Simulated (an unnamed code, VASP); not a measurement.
# One calculation of MoS2, two programs

The input POSCAR:

```
MoS2
1.0
    1.6510943617      0.9165959367      6.1939396871
   -1.6510943617      0.9165959367      6.1939396871
    0.0000000000     -1.8331918734      6.1939396871
Mo S
1 2
Direct
   -0.0014191935     -0.0014191935      0.0028046092
    0.4167964743      0.4167964743      0.4143396204
    0.2512893859      0.2512893859      0.2495224371
```

INCAR.step1

```
PREC = Accurate
ENCUT = 520
ISMEAR = 0
SIGMA = 0.01
LREAL = F
LASPH = T
NELM = 60
NBANDS = 20
GGA = PE
ALGO = Normal
EDIFF = 1E-4
LWAVE = T
LCHARG = F
```

INCAR.step2

```
PREC = Accurate
ENCUT = 520
EDIFF = 1E-6
ISMEAR = 0
SIGMA = 0.01
LREAL = F
LASPH = T
NELM = 60
ALGO = Normal
ISIF = 2
LWAVE = F
LCHARG = T
METAGGA = R2SCAN
LMIXTAU = T
LELF = T
LVHAR = T
NBANDS = 20
ISTART = 1
```

Contents of KPOINTS:

```
regular mesh
0
Gamma
  10 10 10
```

Input for the unnamed code:

```yaml
crystal:
  lattice:
    - [1.6510943617, 0.9165959367, 6.1939396871]
    - [-1.6510943617, 0.9165959367, 6.1939396871]
    - [0.0, -1.8331918734, 6.1939396871]
  atoms:
    - { symbol: Mo, position: [-0.0014191935, -0.0014191935, 0.0028046092] }
    - { symbol: S, position: [0.4167964743, 0.4167964743, 0.4143396204] }
    - { symbol: S, position: [0.2512893859, 0.2512893859, 0.2495224371] }
kpoints:
  mp_grid: { grid: [10, 10, 10] }
  band_path:
    path:
      - [0.0, 0.0, 0.0]
      - [-0.5, -0.5, -0.5]
      - [-0.5, -0.1812659202, -0.8187340798]
      - [-0.1812659202, 0.1812659202, -0.5]
      - [0.0, 0.0, -0.5]
      - [0.0, 0.3406329601, -0.3406329601]
      - [-0.3406329601, 0.0, -0.6593670399]
      - [-0.5, 0.0, -0.5]
      - [-0.1631393282, 0.1631393282, -0.5]
      - [0.174479, -0.174479, -0.5]
    npoints: 1
hamiltonian:
  xc: r2scan
scf:
  occupations: { method: fixed }
  n_extra_bands: 4
output:
  forces: true
  stress: true
  eigenvalues: true
```

Change from the starting cell: uniaxial_x strain +4.0%.

Alike in both runs: task single point; functional r2SCAN; k mesh 10 × 10 × 10; no spin polarisation.

|  | VASP | unnamed code |
| --- | --- | --- |
| version | VASP 6.6.1 | unnamed code |
| potentials or method | VASP PAW PBE potentials, release 64 (Mo_sv, S) | plane waves, PAW |
| plane-wave cutoff (eV) | 520 | 500 |
| occupations | gaussian, width 0.01 eV | fixed |
| valence electrons in the cell | 26 | 26 |

|  | VASP | unnamed code | unnamed code less VASP |
| --- | --- | --- | --- |
| gap on the k mesh at the Fermi level (eV) | 0.76 | 0.74 | -0.018 |
| pressure (GPa) | -2.5 | -2.5 | -0.03 |
| traceless stress, the component that is largest in VASP (GPa) | -4.32 | -4.35 | -0.023 |
| rms of the force components (eV/Å) | 0.024 | 0.025 | +0.0013 |

VASP's potentials were made for PBE, not for r2SCAN. Atom by atom the forces differ by 0.001 eV/Å (rms over components).

Run times:

- unnamed code: 40 s of wall time on 2 threads of an Arm Neoverse V1, started by `dft run input.yaml --threads 2 --pin off --max-ram 2211MiB --backend cpu --events-out ev --progress --plain --runs-dir out`.

Each run was timed once on a shared host, so it is rough. A run may also have computed things that aren't shown. The unnamed code was a development build. These times show the scale of the cost.
